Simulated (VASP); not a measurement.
# Cr (Im-3m) in VASP: single point with LDA

Aim: the single point of Cr with LDA.

Program: VASP 6.6.1. These are calculated values, not measurements. Logs are shortened: lines on timing, memory, paths and dates and some standing lists are left out, and cuts for length are marked.

### 1 The cell of the first run

It takes space group Im-3m (No. 229, cubic). The conventional cell has a = 2.865 Å, b = 2.865 Å, c = 2.865 Å, α = 90.00°, β = 90.00°, γ = 90.00°. Cr (site symmetry m-3m) has 14 Cr at 2.48 to 2.87 Å within 3.3 Å.

### 2 Single point, LDA, collinear spin, ferromagnetic start

The input, INCAR:

```
  PREC = Accurate
  ENCUT = 500
  EDIFF = 1E-6
  ISMEAR = -1
  SIGMA = 0.0816
  LREAL = False
  LASPH = True
  NELM = 200
  ALGO = Normal
  ISIF = 2
  LWAVE = False
  LCHARG = False
  ISPIN = 2
  MAGMOM = 2 2
  LORBIT = 11
  LMAXMIX = 4
  NBANDS = 23
  GGA_COMPAT = False
```

The input, KPOINTS:

```
regular mesh
0
Gamma
  9 9 9
```

The input, POSCAR:

```
Cr
1.0
    2.8653019163      0.0000000000      0.0000000000
    0.0000000000      2.8653019163      0.0000000000
    0.0000000000      0.0000000000      2.8653019163
Cr
2
Direct
    0.0000000000      0.0000000000      0.0000000000
    0.5000000000      0.5000000000      0.5000000000
```

Potentials or basis: VASP PAW LDA potentials, release 64 (Cr_pv).

Started as:

```console
> cat potpaw_LDA.64/Cr_pv/POTCAR > POTCAR
> mpirun -np 1 vasp_std > vasp.out
```

OUTCAR:

```text
PREC = Accurate
   ENCUT = 500
   EDIFF = 1E-6
   ISMEAR = -1
   LREAL = False
   LASPH = True
   NELM = 200
   ISIF = 2
   ISPIN = 2
   LORBIT = 11

 ion  position               nearest neighbor table
   1  0.000  0.000  0.000-   2 2.48   2 2.48   2 2.48   2 2.48   2 2.48   2 2.48   2 2.48   2 2.48

   2  0.500  0.500  0.500-   1 2.48   1 2.48   1 2.48   1 2.48   1 2.48   1 2.48   1 2.48   1 2.48

  LATTYP: Found a simple cubic cell.
 ALAT       =     2.8653019163

  Lattice vectors:

 A1 = (   2.8653019163,   0.0000000000,   0.0000000000)
 A2 = (   0.0000000000,   2.8653019163,   0.0000000000)
 A3 = (   0.0000000000,   0.0000000000,   2.8653019163)

Analysis of symmetry for initial positions (statically):
=====================================================================
 Subroutine PRICEL returns following result:

  LATTYP: Found a body centered cubic cell.
 ALAT       =     2.8653019163
[... 12 lines left out ...]
 Subroutine GETGRP returns: Found 48 space group operations
 (whereof 48 operations were pure point group operations)
 out of a pool of 48 trial point group operations.

The static configuration has the point symmetry O_h .

Analysis of symmetry for dynamics (positions and initial velocities):
=====================================================================
 Subroutine PRICEL returns following result:

  LATTYP: Found a body centered cubic cell.
 ALAT       =     2.8653019163
[... 12 lines left out ...]
 Subroutine GETGRP returns: Found 48 space group operations
 (whereof 48 operations were pure point group operations)
 out of a pool of 48 trial point group operations.

The dynamic configuration has the point symmetry O_h .

Analysis of structural, dynamic, and magnetic symmetry:
=====================================================================
 Subroutine PRICEL returns following result:

  LATTYP: Found a body centered cubic cell.
 ALAT       =     2.8653019163
[... 12 lines left out ...]
 Subroutine GETGRP returns: Found 48 space group operations
 (whereof 48 operations were pure point group operations)
 out of a pool of 48 trial point group operations.

The overall configuration has the point symmetry O_h .

 Subroutine INISYM returns: Found 48 space group operations
 (whereof 48 operations are pure point group operations),
 and found     2 'primitive' translations

----------------------------------------------------------------------------------------

                                     Primitive cell

  volume of cell :      11.7620

  direct lattice vectors                    reciprocal lattice vectors
     1.432650958  1.432650958 -1.432650958     0.349003361  0.349003361  0.000000000
    -1.432650958  1.432650958  1.432650958    -0.000000000  0.349003361  0.349003361
     1.432650958 -1.432650958  1.432650958     0.349003361  0.000000000  0.349003361

  length of vectors
[... 109 lines left out ...]
   LEPSILON=     F    determine dielectric tensor
   LRPA    =     F    only Hartree local field effects (RPA)
 spin polarized calculation
  energy-cutoff  :      500.00
  volume of cell :       23.52
 maximum number of plane-waves:       619
 NGX is ok and might be reduce to    24

 number of electron      23.9999978 magnetization       0.0004515

 number of electron      23.9999978 magnetization      -0.0000251

 Free energy of the ion-electron system (eV)
  ---------------------------------------------------
  ext. energy  EPLUGINS =         0.00000000
  ---------------------------------------------------
  free energy    TOTEN  =       -21.14274816 eV

  energy without entropy =      -21.10218446  energy(sigma->0) =      -21.12246631

 E-fermi :  10.5424     XC(G=0): -13.8947

 val. band max:       10.5353124207   @ k =   0.4444   0.1111   0.1111
 cond. band min:      10.5551194067   @ k =   0.4444   0.1111   0.0000
 fundamental gap:      0.0198069859
 Fermi energy:        10.5423577682

 spin component 1

 k-point     1 :       0.0000    0.0000    0.0000
  band No.  band energies     occupation
      1     -32.4286      1.00000
      2     -32.4286      1.00000
      3     -32.4286      1.00000
      4     -31.8148      1.00000
      5     -31.8148      1.00000
      6     -31.8148      1.00000
[... 613 lines left out ...]
     22      22.3296      0.00000
     23      26.0794      0.00000

 [... further k-points ...]

 spin component 2

 k-point     1 :       0.0000    0.0000    0.0000
  band No.  band energies     occupation
      1     -32.4286      1.00000
      2     -32.4286      1.00000
      3     -32.4286      1.00000
      4     -31.8148      1.00000
      5     -31.8148      1.00000
      6     -31.8148      1.00000
[... 613 lines left out ...]
     22      22.3296      0.00000
     23      26.0794      0.00000

 [... further k-points ...]

------------------------ aborting loop because EDIFF is reached ----------------------------------------

  FORCE on cell =-STRESS in cart. coord.  units (eV):
  Direction    XX          YY          ZZ          XY          YZ          ZX
  --------------------------------------------------------------------------------------
  -------------------------------------------------------------------------------------
  Total       -3.0498354     -3.0498354     -3.0498354      0.0000000      0.0000000     -0.0000000
  in kB     -207.7188022   -207.7188022   -207.7188022      0.0000000      0.0000000     -0.0000000
  external PRESSURE =    -207.7188022 kB  Pullay stress =       0.0000000 kB

 VOLUME and BASIS-vectors are now :
 -----------------------------------------------------------------------------
  energy-cutoff  :      500.00
  volume of cell :       23.52
      direct lattice vectors                 reciprocal lattice vectors
     2.865301916  0.000000000  0.000000000     0.349003361  0.000000000  0.000000000
     0.000000000  2.865301916  0.000000000     0.000000000  0.349003361  0.000000000
     0.000000000  0.000000000  2.865301916     0.000000000  0.000000000  0.349003361

 POSITION                                       TOTAL-FORCE (eV/Angst)
 -----------------------------------------------------------------------------------
      0.00000      0.00000      0.00000         0.000000      0.000000     -0.000000
      1.43265      1.43265      1.43265        -0.000000     -0.000000      0.000000
 -----------------------------------------------------------------------------------
    total drift:                                0.000000      0.000000     -0.000000

  FREE ENERGIE OF THE ION-ELECTRON SYSTEM (eV)
  ---------------------------------------------------
  free  energy   TOTEN  =       -21.1427481587 eV

  energy  without entropy=      -21.1021844631  energy(sigma->0) =      -21.12246631

 total charge

# of ion       s       p       d       tot
------------------------------------------
    1        0.421   6.386   4.218  11.025
    2        0.421   6.386   4.218  11.025
--------------------------------------------------
tot          0.842  12.771   8.436  22.050

 magnetization (x)

# of ion       s       p       d       tot
------------------------------------------
    1       -0.000  -0.000  -0.000  -0.000
    2       -0.000  -0.000  -0.000  -0.000
--------------------------------------------------
tot         -0.000  -0.000  -0.000  -0.000
```

stdout:

```text
POSCAR found type information on POSCAR Cr
 POSCAR found :  1 types and       2 ions
 scaLAPACK will be used
 LDA part: xc-table for (Slater(with rela. corr.)+CA(PZ))
 , standard interpolation
 POSCAR, INCAR and KPOINTS ok, starting setup
 FFT: planning ... GRIDC
 FFT: planning ... GRID_SOFT
 FFT: planning ... GRID
 WAVECAR not read
 entering main loop
```

Wall time 24 s (1 thread of Intel Xeon 8481C, shared host); peak memory 0.14 GiB.

What came out:

- Free energy: -21.1427 eV
- Pressure: -20.8 GPa
- Band gap on the k mesh: zero (filled and empty bands overlap)
- Net moment: 0.00 μB per cell
- Valence electrons inside the program's atomic spheres: Cr 11.03

Caveat: the cell stands under tension; an empty level that is flat over the whole mesh can mark a ghost state of the potentials, or a narrow d or f band; the moments typed at the start vanished in this run.
